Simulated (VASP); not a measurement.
# CaF2 (Fm-3m) in VASP: notebook, part 2 of 3

VASP 6.6.1. The steps go on from the part before.

### Step 3. Single point, SVWN5

Contents of INCAR:

```
PREC = Accurate
ENCUT = 600
EDIFF = 1E-6
ISMEAR = -1
SIGMA = 0.05
LREAL = F
LASPH = T
NELM = 120
ALGO = Normal
ISIF = 2
LWAVE = F
LCHARG = F
GGA = VW
NBANDS = 19
GGA_COMPAT = F
```

Contents of KPOINTS:

```
regular mesh
0
Gamma
  8 8 8
```

Contents of POSCAR:

```
CaF2
1.0
    0.0000000000      2.7126705887      2.7126705887
    2.7126705887      0.0000000000      2.7126705887
    2.7126705887      2.7126705887      0.0000000000
Ca F
1 2
Direct
    0.0000000000      0.0000000000      0.0000000000
    0.7500000000      0.7500000000      0.7500000000
    0.2500000000      0.2500000000      0.2500000000
```

Potentials or basis: VASP PAW PBE potentials, release 64 (Ca_sv, F).

Run with:

```sh
$ cat potpaw_PBE.64/Ca_sv/POTCAR potpaw_PBE.64/F/POTCAR > POTCAR
$ mpirun -np 1 vasp_std > vasp.out
```

OUTCAR:

```text
PREC = Accurate
   ENCUT = 600
   EDIFF = 1E-6
   ISMEAR = -1
   LREAL = F
   LASPH = T
   NELM = 120
   ISIF = 2
   GGA = VW

 ion  position               nearest neighbor table
   1  0.000  0.000  0.000-   2 2.35   2 2.35   2 2.35   2 2.35   3 2.35   3 2.35   3 2.35   3 2.35

   2  0.750  0.750  0.750-   1 2.35   1 2.35   1 2.35   1 2.35
   3  0.250  0.250  0.250-   1 2.35   1 2.35   1 2.35   1 2.35

  LATTYP: Found a face centered cubic cell.
 ALAT       =     5.4253411774

  Lattice vectors:

 A1 = (   0.0000000000,   2.7126705887,   2.7126705887)
 A2 = (   2.7126705887,   0.0000000000,   2.7126705887)
 A3 = (   2.7126705887,   2.7126705887,   0.0000000000)

Analysis of symmetry for initial positions (statically):
=====================================================================
 Subroutine PRICEL returns:
 Original cell was already a primitive cell.

 Routine SETGRP: Setting up the symmetry group for a
 face centered cubic supercell.

 Subroutine GETGRP returns: Found 48 space group operations
 (whereof 48 operations were pure point group operations)
 out of a pool of 48 trial point group operations.

The static configuration has the point symmetry O_h .

Analysis of symmetry for dynamics (positions and initial velocities):
=====================================================================
 Subroutine PRICEL returns:
 Original cell was already a primitive cell.

 Routine SETGRP: Setting up the symmetry group for a
 face centered cubic supercell.

 Subroutine GETGRP returns: Found 48 space group operations
 (whereof 48 operations were pure point group operations)
 out of a pool of 48 trial point group operations.

The dynamic configuration has the point symmetry O_h .

 Subroutine INISYM returns: Found 48 space group operations
 (whereof 48 operations are pure point group operations),
 and found     1 'primitive' translations

----------------------------------------------------------------------------------------

                                     Primitive cell

  volume of cell :      39.9228

  direct lattice vectors                    reciprocal lattice vectors
     0.000000000  2.712670589  2.712670589    -0.184320205  0.184320205  0.184320205
     2.712670589  0.000000000  2.712670589     0.184320205 -0.184320205  0.184320205
     2.712670589  2.712670589  0.000000000     0.184320205  0.184320205 -0.184320205

  length of vectors
     3.836295537  3.836295537  3.836295537     0.319251961  0.319251961  0.319251961

  position of ions in fractional coordinates (direct lattice)
     0.000000000  0.000000000  0.000000000
     0.750000000  0.750000000  0.750000000
     0.250000000  0.250000000  0.250000000

  ion indices of the primitive-cell ions
   primitive index   ion index
                 1           1
                 2           2
                 3           3

----------------------------------------------------------------------------------------

 KPOINTS: regular mesh

Automatic generation of k-mesh.
 Grid dimensions read from file:
 generate k-points for:    8    8    8

 Generating k-lattice:

  Cartesian coordinates                     Fractional coordinates (reciprocal lattice)
    -0.023040026  0.023040026  0.023040026     0.125000000  0.000000000  0.000000000
     0.023040026 -0.023040026  0.023040026     0.000000000  0.125000000  0.000000000
     0.023040026  0.023040026 -0.023040026     0.000000000  0.000000000  0.125000000

  Length of vectors
     0.039906495  0.039906495  0.039906495

  Shift w.r.t. Gamma in fractional coordinates (k-lattice)
     0.000000000  0.000000000  0.000000000

 Subroutine IBZKPT returns following result:
 ===========================================

 Found     29 irreducible k-points:

 Following reciprocal coordinates:
            Coordinates               Weight
  0.000000  0.000000  0.000000      1.000000
  0.125000  0.000000  0.000000      8.000000
  0.250000  0.000000  0.000000      8.000000
  0.375000  0.000000  0.000000      8.000000
  0.500000  0.000000  0.000000      4.000000
  0.125000  0.125000  0.000000      6.000000
[... 16 lines left out ...]
  0.500000  0.250000  0.125000     48.000000
 -0.375000  0.250000  0.125000     24.000000
 [... further k-points ...]
   k-points           NKPTS =     29   k-points in BZ     NKDIM =     29   number of bands    NBANDS=     19
   number of dos      NEDOS =    301   number of ions     NIONS =      3
   total plane-waves  NPLWV =  32768
   dimension x,y,z NGX =    32 NGY =   32 NGZ =   32
   dimension x,y,z NGXF=    64 NGYF=   64 NGZF=   64
   ions per type =               1   2
   NGX,Y,Z   is equivalent  to a cutoff of  13.87, 13.87, 13.87 a.u.
   NGXF,Y,Z  is equivalent  to a cutoff of  27.73, 27.73, 27.73 a.u.
 SYSTEM =  unknown system
   PREC   = accura    normal or accurate (medium, high low for compatibility)
   ISTART =      0    job   : 0-new  1-cont  2-samecut
   ICHARG =      2    charge: 1-file 2-atom 10-const
   ISPIN  =      1    spin polarized calculation?
   LNONCOLLINEAR =      F non collinear calculations
   LSORBIT =      F    spin-orbit coupling
   LASPH  =      T    aspherical Exc in radial PAW
   ENCUT  =  600.0 eV  44.10 Ry    6.64 a.u.   7.66  7.66  7.66*2*pi/ulx,y,z
   NELM   =    120;   NELMIN=  2; NELMDL= -5     # of ELM steps
   EDIFF  = 0.1E-05   stopping-criterion for ELM
   LREAL  =      F    real-space projection
   EDIFFG = 0.1E-04   stopping-criterion for IOM
   NSW    =      0    number of steps for IOM
   IBRION =     -1    ionic relax: 0-MD 1-quasi-New 2-CG
   NFREE  =      0    steps in history (QN), initial steepest desc. (CG)
   ISIF   =      2    stress and relaxation
   ISYM   =      2    0-nonsym 1-usesym 2-fastsym
   POTIM  = 0.5000    time-step for ionic-motion
   TEBEG  =    0.0;   TEEND  =   0.0 temperature during run
   PSTRESS=    0.0 pullay stress
   NELECT =      24.0000    total number of electrons
   NUPDOWN=      -1.0000    fix difference up-down
   EMIN   =  10.00;   EMAX   =-10.00  energy-range for DOS
   EFERMI =   0.00;   METHOD = LEGACY
   ISMEAR =    -1;   SIGMA  =   0.05  broadening in eV -4-tet -1-fermi 0-gaus
   EFERMI_NEDOS =   21; number of points for ismear=-14 and -15
   IALGO  =     38    algorithm
   IMIX   =      4    mixing-type and parameters
     AMIX     =   0.40;   BMIX     =  1.00
     AMIX_MAG =   1.60;   BMIX_MAG =  1.00
  volume/ion in A,a.u.               =      13.31        89.80
  Fermi-wavevector in a.u.,A,eV,Ry     =   1.381672  2.610981 25.973748  1.909017
  Thomas-Fermi vector in A             =   2.506434
   LORBIT       =      0    0 simple, 1 ext, 2 COOP (PROOUT), +10 PAW based schemes
   GGA     = VW    functional components
   LHFCALC =     F    Hartree Fock is set to
   AEXX    =    0.0000 exact exchange contribution
   IVDW    =     0    specifies the selected vdW correction
   LEPSILON=     F    determine dielectric tensor
   LRPA    =     F    only Hartree local field effects (RPA)
 non-spin polarized calculation
  energy-cutoff  :      600.00
  volume of cell :       39.92
 maximum number of plane-waves:      1363
   NGX = 15   NGY = 15   NGZ = 15

 number of electron      23.9999987 magnetization

 Free energy of the ion-electron system (eV)
  ---------------------------------------------------
  ext. energy  EPLUGINS =         0.00000000
  ---------------------------------------------------
  free energy    TOTEN  =       -19.03905749 eV

  energy without entropy =      -19.03905749  energy(sigma->0) =      -19.03905749

 E-fermi :  -0.1717     XC(G=0): -10.4679

 val. band max:       -1.2999793630   @ k =   0.5000   0.5000   0.0000
 cond. band min:       5.7318242799   @ k =   0.0000   0.0000   0.0000
 fundamental gap:      7.0318036429
 Fermi energy:        -0.1716959225

 k-point     1 :       0.0000    0.0000    0.0000
  band No.  band energies     occupation
      1     -36.7228      2.00000
      2     -20.8960      2.00000
      3     -20.0453      2.00000
      4     -17.9047      2.00000
      5     -17.9047      2.00000
      6     -17.9047      2.00000
[... 11 lines left out ...]
     18      10.0501      0.00000
     19      15.3669      0.00000
[... 485 lines left out ...]
 k-point    24 :      -0.3750    0.2500    0.1250
  band No.  band energies     occupation
      1     -36.6749      2.00000
      2     -20.9837      2.00000
      3     -20.7227      2.00000
      4     -17.9838      2.00000
      5     -17.7220      2.00000
      6     -17.4319      2.00000
[... 11 lines left out ...]
     18      11.0860      0.00000
     19      12.8151      0.00000

 [... further k-points ...]

------------------------ aborting loop because EDIFF is reached ----------------------------------------

  FORCE on cell =-STRESS in cart. coord.  units (eV):
  Direction    XX          YY          ZZ          XY          YZ          ZX
  --------------------------------------------------------------------------------------
  -------------------------------------------------------------------------------------
  Total       -1.1837288     -1.1837288     -1.1837288      0.0000000      0.0000000     -0.0000000
  in kB      -47.5052528    -47.5052528    -47.5052528      0.0000000      0.0000000     -0.0000000
  external PRESSURE =     -47.5052528 kB  Pullay stress =       0.0000000 kB

 VOLUME and BASIS-vectors are now :
 -----------------------------------------------------------------------------
  energy-cutoff  :      600.00
  volume of cell :       39.92
      direct lattice vectors                 reciprocal lattice vectors
     0.000000000  2.712670589  2.712670589    -0.184320205  0.184320205  0.184320205
     2.712670589  0.000000000  2.712670589     0.184320205 -0.184320205  0.184320205
     2.712670589  2.712670589  0.000000000     0.184320205  0.184320205 -0.184320205

 POSITION                                       TOTAL-FORCE (eV/Angst)
 -----------------------------------------------------------------------------------
      0.00000      0.00000      0.00000        -0.000000      0.000000      0.000000
      4.06901      4.06901      4.06901        -0.000000     -0.000000     -0.000000
      1.35634      1.35634      1.35634         0.000000      0.000000      0.000000
 -----------------------------------------------------------------------------------
    total drift:                                0.000000     -0.000000      0.000000

  FREE ENERGIE OF THE ION-ELECTRON SYSTEM (eV)
  ---------------------------------------------------
  free  energy   TOTEN  =       -19.0390574876 eV

  energy  without entropy=      -19.0390574876  energy(sigma->0) =      -19.03905749
```

It took 32 s on 1 thread of Intel Xeon 8259CL, shared host; peak memory 0.17 GiB.

Results:

```yaml
Free_energy: -19.0391 eV
Pressure: -4.8 GPa
Band_gap_on_the_k_mesh: 7.03 eV (least direct gap 7.30 eV)
```

Levels at points of the mesh, in eV from the valence-band top:
| k point | band 9 | band 10 | band 11 | band 12 | band 13 | band 14 | band 15 | band 16 |
| --- | --- | --- | --- | --- | --- | --- | --- | --- |
| (0.00, 0.00, 0.00) | -2.23 | -0.26 | -0.26 | -0.26 | 7.03 | 9.11 | 9.11 | 11.35 |
| (0.50, 0.00, 0.00) | -1.35 | -1.30 | -0.87 | -0.87 | 9.34 | 9.34 | 9.78 | 10.41 |
| (0.50, 0.50, 0.00) | -1.71 | -0.39 | -0.39 | 0.00 | 7.92 | 9.54 | 10.12 | 10.96 |

Caveat: the cell stands under tension; the PAW data sets were made with another functional, which shifts forces and pressure a little. A k mesh can miss the band edges.

(Part 2 of 3 ends here.)
